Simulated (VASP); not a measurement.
# TaS2 in VASP: single point with PBE

Aim: the single point of TaS2 with PBE.

All numbers are computed with VASP 6.6.1; they aren't measurements. Logs are shortened: lines on timing, memory, paths and dates and some standing lists are left out, and cuts for length are marked.

### 1 The cell of the first run

The cell holds a slab with vacuum, 3 atoms: a = 3.306 Å, b = 3.306 Å, c = 25.920 Å, α = 90.00°, β = 90.00°, γ = 120.00°.

### 2 Single point, PBE

File INCAR:

```
SYSTEM = TaS2
PREC = Accurate
ENCUT = 400
EDIFF = 1E-6
ISMEAR = 0
SIGMA = 0.04
LREAL = .False.
LASPH = .True.
NELM = 120
ALGO = Normal
ISIF = 2
LWAVE = .False.
LCHARG = .False.
LDIPOL = .True.
IDIPOL = 3
DIPOL = 0.5 0.5 0.358
GGA = PE
NBANDS = 18
GGA_COMPAT = .False.
NELMDL = -8
```

File KPOINTS:

```
regular mesh
0
Gamma
  12 12 1
  0 0 0
```

File POSCAR:

```
TaS2
1.0
    3.3061144811      0.0000000000      0.0000000000
   -1.6530572405      2.8631791284      0.0000000000
    0.0000000000      0.0000000000     25.9200000000
S Ta
2 1
Direct
    0.6666666667      0.3333333333      0.2974868254
    0.6666666667      0.3333333333      0.4184910649
    0.3333333333      0.6666666667      0.3580240205
```

Potentials or basis: VASP PAW PBE potentials, release 64 (S, Ta_pv).

Started as:

```console
> cat potpaw_PBE.64/S/POTCAR potpaw_PBE.64/Ta_pv/POTCAR > POTCAR
> mpirun -np 1 vasp_std > vasp.out
```

OUTCAR:

```text
SYSTEM = TaS2
   PREC = Accurate
   ENCUT = 400
   EDIFF = 1E-6
   ISMEAR = 0
   LREAL = .False.
   LASPH = .True.
   NELM = 120
   ISIF = 2
   GGA = PE
   NELMDL = -8

 ion  position               nearest neighbor table
   1  0.667  0.333  0.297-   3 2.47   3 2.47   3 2.47
   2  0.667  0.333  0.418-   3 2.47   3 2.47   3 2.47
   3  0.333  0.667  0.358-   2 2.47   2 2.47   2 2.47   1 2.47   1 2.47   1 2.47

  LATTYP: Found a hexagonal cell.
 ALAT       =     3.3061144811
 C/A-ratio  =     7.8400188947

  Lattice vectors:

 A1 = (   3.3061144811,   0.0000000000,   0.0000000000)
 A2 = (  -1.6530572405,   2.8631791284,   0.0000000000)
 A3 = (   0.0000000000,   0.0000000000,  25.9200000000)

Analysis of symmetry for initial positions (statically):
=====================================================================
 Subroutine PRICEL returns:
 Original cell was already a primitive cell.

 Routine SETGRP: Setting up the symmetry group for a
 hexagonal supercell.

 Subroutine GETGRP returns: Found  6 space group operations
 (whereof  6 operations were pure point group operations)
 out of a pool of 24 trial point group operations.

The static configuration has the point symmetry C_3v.

Analysis of symmetry for dynamics (positions and initial velocities):
=====================================================================
 Subroutine PRICEL returns:
 Original cell was already a primitive cell.

 Routine SETGRP: Setting up the symmetry group for a
 hexagonal supercell.

 Subroutine GETGRP returns: Found  6 space group operations
 (whereof  6 operations were pure point group operations)
 out of a pool of 24 trial point group operations.

The dynamic configuration has the point symmetry C_3v.

 Subroutine INISYM returns: Found  6 space group operations
 (whereof  6 operations are pure point group operations),
 and found     1 'primitive' translations

----------------------------------------------------------------------------------------

                                     Primitive cell

  volume of cell :     245.3587

  direct lattice vectors                    reciprocal lattice vectors
     3.306114481  0.000000000  0.000000000     0.302469865  0.174631058  0.000000000
    -1.653057240  2.863179128  0.000000000     0.000000000  0.349262116  0.000000000
     0.000000000  0.000000000 25.920000000     0.000000000  0.000000000  0.038580247

  length of vectors
     3.306114481  3.306114481 25.920000000     0.349262116  0.349262116  0.038580247

  position of ions in fractional coordinates (direct lattice)
     0.666666667  0.333333333  0.297486825
     0.666666667  0.333333333  0.418491065
     0.333333333  0.666666667  0.358024020

  ion indices of the primitive-cell ions
   primitive index   ion index
                 1           1
                 2           2
                 3           3

----------------------------------------------------------------------------------------

 KPOINTS: regular mesh

Automatic generation of k-mesh.
 Grid dimensions read from file:
 generate k-points for:   12   12    1

 Generating k-lattice:

  Cartesian coordinates                     Fractional coordinates (reciprocal lattice)
     0.025205822  0.014552588  0.000000000     0.083333333  0.000000000  0.000000000
     0.000000000  0.029105176  0.000000000     0.000000000  0.083333333  0.000000000
     0.000000000  0.000000000  0.038580247     0.000000000  0.000000000  1.000000000

  Length of vectors
     0.029105176  0.029105176  0.038580247

  Shift w.r.t. Gamma in fractional coordinates (k-lattice)
     0.000000000  0.000000000  0.000000000

 Subroutine IBZKPT returns following result:
 ===========================================

 Found     19 irreducible k-points:

 Following reciprocal coordinates:
            Coordinates               Weight
  0.000000  0.000000  0.000000      1.000000
  0.083333 -0.000000  0.000000      6.000000
  0.166667 -0.000000  0.000000      6.000000
  0.250000 -0.000000  0.000000      6.000000
  0.333333 -0.000000  0.000000      6.000000
  0.416667 -0.000000  0.000000      6.000000
[... 11 lines left out ...]
  0.333333  0.250000  0.000000     12.000000
  0.333333  0.333333  0.000000      2.000000
   k-points           NKPTS =     19   k-points in BZ     NKDIM =     19   number of bands    NBANDS=     18
   number of dos      NEDOS =    301   number of ions     NIONS =      3
   total plane-waves  NPLWV = 103680
   dimension x,y,z NGX =    24 NGY =   24 NGZ =  180
   dimension x,y,z NGXF=    48 NGYF=   48 NGZF=  360
   ions per type =               2   1
   NGX,Y,Z   is equivalent  to a cutoff of  12.07, 12.07, 11.54 a.u.
   NGXF,Y,Z  is equivalent  to a cutoff of  24.14, 24.14, 23.09 a.u.
 SYSTEM =  TaS2
   PREC   = accura    normal or accurate (medium, high low for compatibility)
   ISTART =      0    job   : 0-new  1-cont  2-samecut
   ICHARG =      2    charge: 1-file 2-atom 10-const
   ISPIN  =      1    spin polarized calculation?
   LNONCOLLINEAR =      F non collinear calculations
   LSORBIT =      F    spin-orbit coupling
   LASPH  =      T    aspherical Exc in radial PAW
   ENCUT  =  400.0 eV  29.40 Ry    5.42 a.u.   5.39  5.39 42.27*2*pi/ulx,y,z
   NELM   =    120;   NELMIN=  2; NELMDL= -8     # of ELM steps
   EDIFF  = 0.1E-05   stopping-criterion for ELM
   LREAL  =      F    real-space projection
   EDIFFG = 0.1E-04   stopping-criterion for IOM
   NSW    =      0    number of steps for IOM
   IBRION =     -1    ionic relax: 0-MD 1-quasi-New 2-CG
   NFREE  =      0    steps in history (QN), initial steepest desc. (CG)
   ISIF   =      2    stress and relaxation
   ISYM   =      2    0-nonsym 1-usesym 2-fastsym
   POTIM  = 0.5000    time-step for ionic-motion
   TEBEG  =    0.0;   TEEND  =   0.0 temperature during run
   PSTRESS=    0.0 pullay stress
   NELECT =      23.0000    total number of electrons
   NUPDOWN=      -1.0000    fix difference up-down
   EMIN   =  10.00;   EMAX   =-10.00  energy-range for DOS
   EFERMI =   0.00;   METHOD = LEGACY
   ISMEAR =     0;   SIGMA  =   0.04  broadening in eV -4-tet -1-fermi 0-gaus
   EFERMI_NEDOS =   21; number of points for ismear=-14 and -15
   IALGO  =     38    algorithm
   IMIX   =      4    mixing-type and parameters
     AMIX     =   0.40;   BMIX     =  1.00
     AMIX_MAG =   1.60;   BMIX_MAG =  1.00
  volume/ion in A,a.u.               =      81.79       551.92
  Fermi-wavevector in a.u.,A,eV,Ry     =   0.743676  1.405343  7.524752  0.553054
  Thomas-Fermi vector in A             =   1.838848
   LORBIT       =      0    0 simple, 1 ext, 2 COOP (PROOUT), +10 PAW based schemes
   GGA     = PE    functional components
   LHFCALC =     F    Hartree Fock is set to
   AEXX    =    0.0000 exact exchange contribution
   IVDW    =     0    specifies the selected vdW correction
   LEPSILON=     F    determine dielectric tensor
   LRPA    =     F    only Hartree local field effects (RPA)
 non-spin polarized calculation
 Gauss-broadening in eV      SIGMA  =   0.04
  energy-cutoff  :      400.00
  volume of cell :      245.36
 maximum number of plane-waves:      4549
 NGX is ok and might be reduce to    24
   NGX = 11   NGY = 11   NGZ = 85

 number of electron      22.9999994 magnetization

 dipolmoment           0.000000      0.000000     -0.000218 electrons x Angstroem

 Free energy of the ion-electron system (eV)
  ---------------------------------------------------
  ext. energy  EPLUGINS =         0.00000000
  ---------------------------------------------------
  free energy    TOTEN  =       -23.20628994 eV

  energy without entropy =      -23.20495501  energy(sigma->0) =      -23.20562248

 E-fermi :  -3.3906     XC(G=0):  -2.8676

 val. band max:       -3.4453605251   @ k =   0.1667   0.1667   0.0000
 cond. band min:      -3.3893343264   @ k =   0.2500  -0.0000   0.0000
 fundamental gap:      0.0560261987
 Fermi energy:        -3.3906078756

 k-point     1 :       0.0000    0.0000    0.0000
  band No.  band energies     occupation
      1     -37.8839      2.00000
      2     -37.7604      2.00000
      3     -37.7604      2.00000
      4     -17.4623      2.00000
      5     -15.8985      2.00000
      6      -9.0357      2.00000
[... 10 lines left out ...]
     17       1.3666      0.00000
     18       2.2019      0.00000

 k-point     2 :       0.0833   -0.0000    0.0000
  band No.  band energies     occupation
      1     -37.8797      2.00000
      2     -37.7826      2.00000
      3     -37.7655      2.00000
      4     -17.3614      2.00000
      5     -15.8677      2.00000
      6      -8.9128      2.00000
[... 10 lines left out ...]
     17       1.8013      0.00000
     18       2.3328      0.00000

 k-point     3 :       0.1667   -0.0000    0.0000
  band No.  band energies     occupation
      1     -37.8683      2.00000
      2     -37.8430      2.00000
      3     -37.7793      2.00000
      4     -17.0763      2.00000
      5     -15.7806      2.00000
      6      -8.5790      2.00000
[... 10 lines left out ...]
     17       2.5088      0.00000
     18       2.7053      0.00000

 k-point     4 :       0.2500   -0.0000    0.0000
  band No.  band energies     occupation
      1     -37.9243      2.00000
      2     -37.8526      2.00000
      3     -37.7982      2.00000
      4     -16.6588      2.00000
      5     -15.6540      2.00000
      6      -8.2275      2.00000
[... 10 lines left out ...]
     17       3.0751      0.00000
     18       3.2811      0.00000

 k-point     5 :       0.3333   -0.0000    0.0000
  band No.  band energies     occupation
      1     -38.0043      2.00000
      2     -37.8369      2.00000
      3     -37.8170      2.00000
      4     -16.1977      2.00000
      5     -15.5168      2.00000
      6      -8.5241      2.00000
[... 10 lines left out ...]
     17       3.3614      0.00000
     18       3.9603      0.00000

 k-point     6 :       0.4167   -0.0000    0.0000
  band No.  band energies     occupation
      1     -38.0620      2.00000
      2     -37.8307      2.00000
      3     -37.8254      2.00000
      4     -15.8210      2.00000
      5     -15.4084      2.00000
      6      -8.9866      2.00000
[... 10 lines left out ...]
     17       2.6075      0.00000
     18       4.3504      0.00000

 k-point     7 :       0.5000   -0.0000    0.0000
  band No.  band energies     occupation
      1     -38.0830      2.00000
      2     -37.8357      2.00000
      3     -37.8212      2.00000
      4     -15.6720      2.00000
      5     -15.3668      2.00000
      6      -9.1682      2.00000
[... 10 lines left out ...]
     17       2.0463      0.00000
     18       4.5879      0.00000

 k-point     8 :       0.0833    0.0833    0.0000
  band No.  band energies     occupation
      1     -37.8719      2.00000
      2     -37.8228      2.00000
      3     -37.7761      2.00000
      4     -17.1683      2.00000
      5     -15.8086      2.00000
      6      -8.6816      2.00000
[... 10 lines left out ...]
     17       2.3531      0.00000
     18       2.5845      0.00000
[... 124 lines left out ...]
     17       3.9434      0.00000
     18       4.3577      0.00000

 k-point    15 :       0.3333    0.1667    0.0000
  band No.  band energies     occupation
      1     -38.0429      2.00000
      2     -37.8775      2.00000
      3     -37.8212      2.00000
      4     -15.6866      2.00000
      5     -15.3526      2.00000
      6      -8.6721      2.00000
[... 10 lines left out ...]
     17       3.2040      0.00000
     18       4.8565      0.00000

 k-point    16 :       0.4167    0.1667    0.0000
  band No.  band energies     occupation
      1     -38.0568      2.00000
      2     -37.8862      2.00000
      3     -37.8175      2.00000
      4     -15.5563      2.00000
      5     -15.3127      2.00000
      6      -8.7847      2.00000
[... 10 lines left out ...]
     17       2.7016      0.00000
     18       5.2936      0.00000

 k-point    17 :       0.2500    0.2500    0.0000
  band No.  band energies     occupation
      1     -38.0239      2.00000
      2     -37.8970      2.00000
      3     -37.8212      2.00000
      4     -15.6914      2.00000
      5     -15.3478      2.00000
      6      -8.4347      2.00000
[... 10 lines left out ...]
     17       3.7778      0.00000
     18       4.7328      0.00000

 k-point    18 :       0.3333    0.2500    0.0000
  band No.  band energies     occupation
      1     -38.0279      2.00000
      2     -37.9292      2.00000
      3     -37.8154      2.00000
      4     -15.4893      2.00000
      5     -15.2799      2.00000
      6      -8.3925      2.00000
[... 10 lines left out ...]
     17       3.3606      0.00000
     18       4.5688      0.00000

 k-point    19 :       0.3333    0.3333    0.0000
  band No.  band energies     occupation
      1     -38.0039      2.00000
      2     -37.9667      2.00000
      3     -37.8133      2.00000
      4     -15.4160      2.00000
      5     -15.2512      2.00000
      6      -8.3913      2.00000
[... 10 lines left out ...]
     17       3.6841      0.00000
     18       3.9309      0.00000

------------------------ aborting loop because EDIFF is reached ----------------------------------------

 vacuum level on the upper side and lower side of the slab       (xc-potential included)        -0.008        -0.004

  FORCE on cell =-STRESS in cart. coord.  units (eV):
  Direction    XX          YY          ZZ          XY          YZ          ZX
  --------------------------------------------------------------------------------------
  -------------------------------------------------------------------------------------
  Total        1.0772021      1.0772021      0.3535247      0.0000000      0.0000000      0.0000000
  in kB        7.0340648      7.0340648      2.3084948      0.0000000      0.0000000      0.0000000
  external PRESSURE =       5.4588748 kB  Pullay stress =       0.0000000 kB

 VOLUME and BASIS-vectors are now :
 -----------------------------------------------------------------------------
  energy-cutoff  :      400.00
  volume of cell :      245.36
      direct lattice vectors                 reciprocal lattice vectors
     3.306114481  0.000000000  0.000000000     0.302469865  0.174631058  0.000000000
    -1.653057240  2.863179128  0.000000000     0.000000000  0.349262116  0.000000000
     0.000000000  0.000000000 25.920000000     0.000000000  0.000000000  0.038580247

 POSITION                                       TOTAL-FORCE (eV/Angst)
 -----------------------------------------------------------------------------------
      1.65306      0.95439      7.71086         0.000000     -0.000000     -0.109677
      1.65306      0.95439     10.84729        -0.000000     -0.000000      0.131180
     -0.00000      1.90879      9.27998        -0.000000      0.000000     -0.021503
 -----------------------------------------------------------------------------------
    total drift:                               -0.000000      0.000000      0.000046

  FREE ENERGIE OF THE ION-ELECTRON SYSTEM (eV)
  ---------------------------------------------------
  free  energy   TOTEN  =       -23.2062899429 eV

  energy  without entropy=      -23.2049550125  energy(sigma->0) =      -23.20562248

 vacuum level on the upper side and lower side of the slab         2.488         2.492
```

Run time: 2.5 min. Hardware: 1 thread of Intel Xeon 8259CL, shared host; peak memory 0.32 GiB.

What came out:

```yaml
Free_energy: -23.2063 eV
Largest_force: 0.131 eV/Å
Band_gap_on_the_k_mesh: zero (an odd number of electrons rules out a gap without spin polarisation)
```

Forces on the atoms (eV/Å):
```
S    0.000  0.000 -0.110
S    0.000  0.000  0.131
Ta   0.000  0.000 -0.022
```

Levels at points of the mesh, in eV from the Fermi level:
```csv
k point,band 8,band 9,band 10,band 11,band 12,band 13,band 14,band 15
"(0.00, 0.00, 0.00)",-2.38,-1.60,-1.24,-1.24,0.97,3.33,3.33,3.40
"(0.50, 0.00, 0.00)",-3.83,-2.88,-1.61,-1.19,-0.28,3.74,4.11,4.51
```

Caveat: spin-orbit coupling is left out, which moves the levels of the heavy elements.
